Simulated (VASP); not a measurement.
# InGa3As4 (Pmm2) in VASP: notebook

Runs on InGa3As4. Level: PBE. Tasks: relaxation of cell and atoms, single point.

Program: VASP 6.6.1. These are calculated values, not measurements. Logs are shortened: lines on timing, memory, paths and dates and some standing lists are left out, and cuts for length are marked.

### Step 1. The cell of the first run

The structure is orthorhombic, space group Pmm2 (No. 25). The conventional cell has a = 3.962 Å, b = 7.923 Å, c = 5.603 Å, α = 90.00°, β = 90.00°, γ = 90.00°. Ga (site symmetry m) has 4 As at 2.43 Å within 3.2 Å. Ga (site symmetry mm2) has 4 As at 2.43 Å within 3.2 Å. Within 3.2 Å of As (site symmetry m) lie 3 Ga at 2.43 Å and 1 In at 2.43 Å. As (site symmetry mm2) has 4 Ga at 2.43 Å within 3.2 Å. Within 3.2 Å of As (site symmetry mm2) lie 2 In at 2.43 Å and 2 Ga at 2.43 Å. In (site symmetry mm2) has 4 As at 2.43 Å within 3.2 Å.

### Step 2. Relaxation of cell and atoms, PBE

INCAR reads:

```
SYSTEM = InGa3As4
ALGO = Normal
EDIFF = 1E-6
EDIFFG = -0.005
ENCUT = 600
GGA = PE
IBRION = 2
ISIF = 3
ISMEAR = -1
LASPH = .True.
LCHARG = .False.
LREAL = .False.
LWAVE = .False.
NELM = 100
NSW = 80
PREC = Accurate
SIGMA = 0.02
```

KPOINTS reads:

```
k-points
0
Gamma
  6 4 4
  0 0 0
```

POSCAR reads:

```
InGa3As4
1.0
    3.9616822355      0.0000000000      0.0000000000
    0.0000000000      7.9233644710      0.0000000000
    0.0000000000      0.0000000000      5.6026647472
Ga As In
3 4 1
Direct
    0.0000000000      0.7500000000      0.0000000000
    0.5000000000      0.0000000000      0.5000000000
    0.0000000000      0.2500000000      0.0000000000
    0.5000000000      0.7500000000      0.2500000000
    0.0000000000      0.0000000000      0.7500000000
    0.5000000000      0.2500000000      0.2500000000
    0.0000000000      0.5000000000      0.7500000000
    0.5000000000      0.5000000000      0.5000000000
```

Potentials or basis: VASP PAW PBE potentials, release 64 (Ga_d, As, In_d).

Started as:

```
$ cat potpaw_PBE.64/Ga_d/POTCAR potpaw_PBE.64/As/POTCAR potpaw_PBE.64/In_d/POTCAR > POTCAR
$ mpirun -np 1 vasp_std > vasp.out
```

OUTCAR:

```text
SYSTEM = InGa3As4
   EDIFF = 1E-6
   EDIFFG = -0.005
   ENCUT = 600
   GGA = PE
   IBRION = 2
   ISIF = 3
   ISMEAR = -1
   LASPH = .True.
   LREAL = .False.
   NELM = 100
   NSW = 80
   PREC = Accurate

 ion  position               nearest neighbor table
   1  0.000  0.750  0.000-   4 2.43   5 2.43   7 2.43   4 2.43
   2  0.500  0.000  0.500-   4 2.43   5 2.43   6 2.43   5 2.43
   3  0.000  0.250  0.000-   5 2.43   6 2.43   7 2.43   6 2.43
   4  0.500  0.750  0.250-   1 2.43   2 2.43   8 2.43   1 2.43
   5  0.000  0.000  0.750-   1 2.43   2 2.43   3 2.43   2 2.43
   6  0.500  0.250  0.250-   2 2.43   3 2.43   8 2.43   3 2.43
   7  0.000  0.500  0.750-   1 2.43   3 2.43   8 2.43   8 2.43
   8  0.500  0.500  0.500-   4 2.43   6 2.43   7 2.43   7 2.43

  LATTYP: Found a simple orthorhombic cell.
 ALAT       =     3.9616822355
 B/A-ratio  =     1.4142135624
 C/A-ratio  =     2.0000000000

  Lattice vectors:

 A1 = (  -3.9616822355,   0.0000000000,   0.0000000000)
 A2 = (   0.0000000000,   0.0000000000,   5.6026647472)
 A3 = (   0.0000000000,   7.9233644710,   0.0000000000)

Analysis of symmetry for initial positions (statically):
=====================================================================
 Subroutine PRICEL returns:
 Original cell was already a primitive cell.

 Routine SETGRP: Setting up the symmetry group for a
 simple orthorhombic supercell.

 Subroutine GETGRP returns: Found  4 space group operations
 (whereof  4 operations were pure point group operations)
 out of a pool of  8 trial point group operations.

The static configuration has the point symmetry C_2v.

Analysis of symmetry for dynamics (positions and initial velocities):
=====================================================================
 Subroutine PRICEL returns:
 Original cell was already a primitive cell.

 Routine SETGRP: Setting up the symmetry group for a
 simple orthorhombic supercell.

 Subroutine GETGRP returns: Found  4 space group operations
 (whereof  4 operations were pure point group operations)
 out of a pool of  8 trial point group operations.

The dynamic configuration has the point symmetry C_2v.

 Subroutine INISYM returns: Found  4 space group operations
 (whereof  4 operations are pure point group operations),
 and found     1 'primitive' translations

----------------------------------------------------------------------------------------

                                     Primitive cell

  volume of cell :     175.8668

  direct lattice vectors                    reciprocal lattice vectors
     3.961682236  0.000000000  0.000000000     0.252418024  0.000000000  0.000000000
     0.000000000  7.923364471  0.000000000     0.000000000  0.126209012  0.000000000
     0.000000000  0.000000000  5.602664747     0.000000000  0.000000000  0.178486496

  length of vectors
     3.961682236  7.923364471  5.602664747     0.252418024  0.126209012  0.178486496

  position of ions in fractional coordinates (direct lattice)
     0.000000000  0.750000000  0.000000000
     0.500000000  0.000000000  0.500000000
     0.000000000  0.250000000  0.000000000
     0.500000000  0.750000000  0.250000000
     0.000000000  0.000000000  0.750000000
     0.500000000  0.250000000  0.250000000
     0.000000000  0.500000000  0.750000000
     0.500000000  0.500000000  0.500000000

  ion indices of the primitive-cell ions
   primitive index   ion index
                 1           1
                 2           2
                 3           3
                 4           4
                 5           5
                 6           6
                 7           7
                 8           8

----------------------------------------------------------------------------------------

 KPOINTS: k-points

Automatic generation of k-mesh.
 Grid dimensions read from file:
 generate k-points for:    6    4    4

 Generating k-lattice:

  Cartesian coordinates                     Fractional coordinates (reciprocal lattice)
     0.042069671  0.000000000  0.000000000     0.166666667  0.000000000  0.000000000
     0.000000000  0.031552253  0.000000000     0.000000000  0.250000000  0.000000000
     0.000000000  0.000000000  0.044621624     0.000000000  0.000000000  0.250000000

  Length of vectors
     0.042069671  0.031552253  0.044621624

  Shift w.r.t. Gamma in fractional coordinates (k-lattice)
     0.000000000  0.000000000  0.000000000

 Subroutine IBZKPT returns following result:
 ===========================================

 Found     36 irreducible k-points:

 Following reciprocal coordinates:
            Coordinates               Weight
  0.000000  0.000000  0.000000      1.000000
  0.166667  0.000000  0.000000      2.000000
  0.333333  0.000000  0.000000      2.000000
  0.500000  0.000000  0.000000      1.000000
  0.000000  0.250000  0.000000      2.000000
  0.166667  0.250000  0.000000      4.000000
[... 16 lines left out ...]
  0.333333  0.500000  0.250000      4.000000
  0.500000  0.500000  0.250000      2.000000
 [... further k-points ...]
   k-points           NKPTS =     36   k-points in BZ     NKDIM =     36   number of bands    NBANDS=     43
   number of dos      NEDOS =    301   number of ions     NIONS =      8
   total plane-waves  NPLWV =  98304
   dimension x,y,z NGX =    32 NGY =   64 NGZ =   48
   dimension x,y,z NGXF=    64 NGYF=  128 NGZF=   96
   ions per type =               3   4   1
   NGX,Y,Z   is equivalent  to a cutoff of  13.43, 13.43, 14.24 a.u.
   NGXF,Y,Z  is equivalent  to a cutoff of  26.86, 26.86, 28.49 a.u.
 SYSTEM =  InGa3As4
   PREC   = accura    normal or accurate (medium, high low for compatibility)
   ISTART =      0    job   : 0-new  1-cont  2-samecut
   ICHARG =      2    charge: 1-file 2-atom 10-const
   ISPIN  =      1    spin polarized calculation?
   LNONCOLLINEAR =      F non collinear calculations
   LSORBIT =      F    spin-orbit coupling
   LASPH  =      T    aspherical Exc in radial PAW
   ENCUT  =  600.0 eV  44.10 Ry    6.64 a.u.   7.91 15.82 11.19*2*pi/ulx,y,z
   NELM   =    100;   NELMIN=  2; NELMDL= -5     # of ELM steps
   EDIFF  = 0.1E-05   stopping-criterion for ELM
   LREAL  =      F    real-space projection
   EDIFFG = -.5E-02   stopping-criterion for IOM
   NSW    =     80    number of steps for IOM
   IBRION =      2    ionic relax: 0-MD 1-quasi-New 2-CG
   NFREE  =      1    steps in history (QN), initial steepest desc. (CG)
   ISIF   =      3    stress and relaxation
   ISYM   =      2    0-nonsym 1-usesym 2-fastsym
   POTIM  = 0.5000    time-step for ionic-motion
   TEBEG  =    0.0;   TEEND  =   0.0 temperature during run
   PSTRESS=    0.0 pullay stress
   NELECT =      72.0000    total number of electrons
   NUPDOWN=      -1.0000    fix difference up-down
   EMIN   =  10.00;   EMAX   =-10.00  energy-range for DOS
   EFERMI =   0.00;   METHOD = LEGACY
   ISMEAR =    -1;   SIGMA  =   0.02  broadening in eV -4-tet -1-fermi 0-gaus
   EFERMI_NEDOS =   21; number of points for ismear=-14 and -15
   IALGO  =     38    algorithm
   IMIX   =      4    mixing-type and parameters
     AMIX     =   0.40;   BMIX     =  1.00
     AMIX_MAG =   1.60;   BMIX_MAG =  1.00
  volume/ion in A,a.u.               =      21.98       148.35
  Fermi-wavevector in a.u.,A,eV,Ry     =   1.215601  2.297153 20.105134  1.477686
  Thomas-Fermi vector in A             =   2.350983
   LORBIT       =      0    0 simple, 1 ext, 2 COOP (PROOUT), +10 PAW based schemes
   GGA     = PE    functional components
   LHFCALC =     F    Hartree Fock is set to
   AEXX    =    0.0000 exact exchange contribution
   IVDW    =     0    specifies the selected vdW correction
   LEPSILON=     F    determine dielectric tensor
   LRPA    =     F    only Hartree local field effects (RPA)
 conjugate gradient relaxation of ions
 non-spin polarized calculation
  energy-cutoff  :      600.00
  volume of cell :      175.87
 maximum number of plane-waves:      5904
 NGX is ok and might be reduce to    32
   NGX = 15   NGY = 31   NGZ = 23

--------------------------------------- Ionic step        1  -------------------------------------------

 number of electron      71.9999974 magnetization

 Free energy of the ion-electron system (eV)
  ---------------------------------------------------
  ext. energy  EPLUGINS =         0.00000000
  ---------------------------------------------------
  free energy    TOTEN  =       -31.30470913 eV

  energy without entropy =      -31.30470913  energy(sigma->0) =      -31.30470913

 E-fermi :   5.3474     XC(G=0):  -9.8187

 val. band max:        4.9511331934   @ k =   0.0000   0.0000   0.0000
 cond. band min:       5.7231655728   @ k =   0.0000   0.0000   0.0000
 fundamental gap:      0.7720323795
 Fermi energy:         5.3474368596

 k-point     1 :       0.0000    0.0000    0.0000
  band No.  band energies     occupation
      1     -10.1808      2.00000
      2     -10.1099      2.00000
      3     -10.0883      2.00000
      4      -9.9917      2.00000
      5      -9.9909      2.00000
      6      -9.9880      2.00000
[... 1093 lines left out ...]
     42       9.5970      0.00000
     43       9.6704      0.00000

 [... further k-points ...]

------------------------ aborting loop because EDIFF is reached ----------------------------------------

  FORCE on cell =-STRESS in cart. coord.  units (eV):
  Direction    XX          YY          ZZ          XY          YZ          ZX
  --------------------------------------------------------------------------------------
  -------------------------------------------------------------------------------------
  Total       12.7374779     12.5921576     12.4778697      0.0000000      0.0000000      0.0000000
  in kB      116.0406403    114.7167474    113.6755648      0.0000000      0.0000000      0.0000000
  external PRESSURE =     114.8109842 kB  Pullay stress =       0.0000000 kB
[... 107 lines left out ...]
  FREE ENERGIE OF THE ION-ELECTRON SYSTEM (eV)
  ---------------------------------------------------
  free  energy   TOTEN  =       -32.3491079999 eV

  energy  without entropy=      -32.3481982399  energy(sigma->0) =      -32.34865312

[... ionic steps 4 to 21 ...]

--------------------------------------- Ionic step       22  -------------------------------------------

 number of electron      71.9999980 magnetization

------------------------ aborting loop because EDIFF is reached ----------------------------------------
[... 79 lines left out ...]
--------------------------------------- Ionic step       24  -------------------------------------------

 number of electron      71.9999980 magnetization

 Free energy of the ion-electron system (eV)
  ---------------------------------------------------
  ext. energy  EPLUGINS =         0.00000000
  ---------------------------------------------------
  free energy    TOTEN  =       -32.42383872 eV

  energy without entropy =      -32.42302048  energy(sigma->0) =      -32.42342960

 E-fermi :   3.6434     XC(G=0):  -9.2135

 val. band max:        3.6088887029   @ k =   0.0000   0.2500   0.0000
 cond. band min:       3.6498544966   @ k =   0.0000   0.0000   0.0000
 fundamental gap:      0.0409657936
 Fermi energy:         3.6434107611

 k-point     1 :       0.0000    0.0000    0.0000
  band No.  band energies     occupation
      1     -11.1962      2.00000
      2     -11.1743      2.00000
      3     -11.1634      2.00000
      4     -11.1250      2.00000
      5     -11.1240      2.00000
      6     -11.1184      2.00000
[... 1093 lines left out ...]
     42       7.9171      0.00000
     43       8.0496      0.00000

 [... further k-points ...]

------------------------ aborting loop because EDIFF is reached ----------------------------------------

  FORCE on cell =-STRESS in cart. coord.  units (eV):
  Direction    XX          YY          ZZ          XY          YZ          ZX
  --------------------------------------------------------------------------------------
  -------------------------------------------------------------------------------------
  Total        0.0137761      0.0022534     -0.0069288      0.0000000      0.0000000      0.0000000
  in kB        0.1095728      0.0179229     -0.0551108      0.0000000      0.0000000      0.0000000
  external PRESSURE =       0.0241283 kB  Pullay stress =       0.0000000 kB
[... 23 lines left out ...]
  FREE ENERGIE OF THE ION-ELECTRON SYSTEM (eV)
  ---------------------------------------------------
  free  energy   TOTEN  =       -32.4238387180 eV

  energy  without entropy=      -32.4230204808  energy(sigma->0) =      -32.42342960

 reached required accuracy - stopping structural energy minimisation
```

It took 63 min on 1 thread of Oxide Virtual Turin-like, shared host; peak memory 0.5 GiB.

What came out:

```
Free energy                           : -32.4238 eV
Relaxed volume                        : 25.18 Å³/atom
Relaxed cell                          : a = 4.140 Å, b = 8.297 Å, c = 5.864 Å, α = 90.00°, β = 90.00°, γ = 90.00°
Space group after relaxing (to 0.1 Å) : Pmm2 (No. 25)
Energy gained by relaxing             : 139.9 meV/atom
Ionic steps                           : 24
Pressure after relaxing               : 0.0 GPa
Largest force after relaxing          : 0.004 eV/Å
Band gap on the k mesh                : 0.04 eV (least direct gap 0.05 eV)
```

Forces on the atoms (eV/Å):
```
Ga   0.000 -0.002  0.001
Ga   0.000  0.000  0.001
Ga   0.000  0.002  0.001
As   0.000 -0.003 -0.002
As   0.000  0.000  0.004
As   0.000  0.003 -0.002
As   0.000  0.000 -0.002
In   0.000  0.000 -0.001
```

The path:
| step | energy change (eV) | largest force (eV/Å) | pressure (GPa) | volume (Å³) |
| --- | --- | --- | --- | --- |
| 1 | 0.0000 | 2.0944 | 11.48 | 175.87 |
| 2 | -0.8605 | 0.2328 | -3.79 | 219.09 |
| 3 | -1.0444 | 0.6440 | -0.47 | 204.11 |
| 4 | -1.0833 | 0.3657 | -0.18 | 202.61 |
| 5 | -1.1055 | 0.2340 | 0.32 | 200.48 |
| 6 | -1.1137 | 0.1353 | -0.11 | 201.87 |
| 7 | -1.1144 | 0.1014 | -0.27 | 202.43 |
| 8 | -1.1178 | 0.0384 | -0.05 | 201.52 |
| 9 | -1.1179 | 0.0473 | 0.05 | 201.34 |
| 10 | -1.1179 | 0.0436 | -0.01 | 201.38 |
| 11 | -1.1179 | 0.0455 | 0.04 | 201.36 |
| 12 | -1.1183 | 0.0396 | -0.02 | 201.49 |
| 13 | -1.1186 | 0.0397 | -0.09 | 201.72 |
| 14 | -1.1189 | 0.0267 | -0.01 | 201.49 |
| 15 | -1.1190 | 0.0194 | 0.05 | 201.33 |
| 16 | -1.1190 | 0.0193 | 0.04 | 201.30 |
| 17 | -1.1190 | 0.0190 | 0.09 | 201.23 |
| 18 | -1.1191 | 0.0087 | 0.02 | 201.35 |
| 19 | -1.1191 | 0.0081 | 0.02 | 201.36 |
| 20 | -1.1191 | 0.0068 | -0.01 | 201.44 |
| 21 | -1.1191 | 0.0065 | 0.00 | 201.43 |
| 22 | -1.1191 | 0.0067 | 0.01 | 201.43 |
| 23 | -1.1191 | 0.0065 | 0.00 | 201.43 |
| 24 | -1.1191 | 0.0041 | 0.00 | 201.43 |

Final structure:
```
Ga As In
1.0
     4.13988    0.00000    0.00000
     0.00000    8.29700    0.00000
     0.00000    0.00000    5.86441
Ga As In
3 4 1
Direct
  0.00000 0.75810 0.99973
  0.50000 0.00000 0.49795
  0.00000 0.24190 0.99973
  0.50000 0.76234 0.24074
  0.00000 0.00000 0.74159
  0.50000 0.23766 0.24074
  0.00000 0.50000 0.77913
  0.50000 0.50000 0.50039
```

Caveat: semilocal functionals underestimate gaps, and a narrow one can read as zero; spin-orbit coupling is left out, which moves the levels of the heavy elements.

(Continued in part 2 of 2.)
